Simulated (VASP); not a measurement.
Si8O15F (a cell with a defect), 24 atoms in the cell. The cell holds a defect, 24 atoms: a = 8.726 Å, b = 8.726 Å, c = 7.186 Å, α = 65.69°, β = 65.69°, γ = 48.63°. 

```yaml
Program: VASP 6.6.1
Task: single point
Functional: PBE
Potentials_or_basis: VASP PAW PBE potentials, release 64 (Si, O, F)
Cutoff: 520 eV
k_mesh: 1 × 1 × 1
Occupations: fermi-dirac, width 0.01 eV
Spin: collinear spin
Starting_moments: "[0.0, 0.0, 0.0, 0.0, 0.12, 0.0, 0.0, 0.0, 0.0, 0.07, 0.0, 0.0, 0.0, 0.0, 0.04, 0.0, 0.0, 0.06, 0.0, 0.0, 0.0, 0.0, 0.0, 0.03] μB"
Fixed_moment: 1 μB
Dipole_correction: no
Further_INCAR_settings: ALGO = Normal; EDIFF = 1e-06; NBANDS = 86
```

Potentials or basis: VASP PAW PBE potentials, release 64 (Si, O, F).

Launch:

```bash
$ cat potpaw_PBE.64/Si/POTCAR potpaw_PBE.64/O/POTCAR potpaw_PBE.64/F/POTCAR > POTCAR
$ mpirun -np 1 vasp_gam > vasp.out
```

Hardware: 1 thread of Intel Xeon 8481C (shared host).

Question: How long does it take, and how much memory?

Answer: Run time: 3 min on 1 thread of Intel Xeon 8481C, with other jobs on the host, peak memory 0.75 GiB. Counts: scf iterations 17, k points 1.
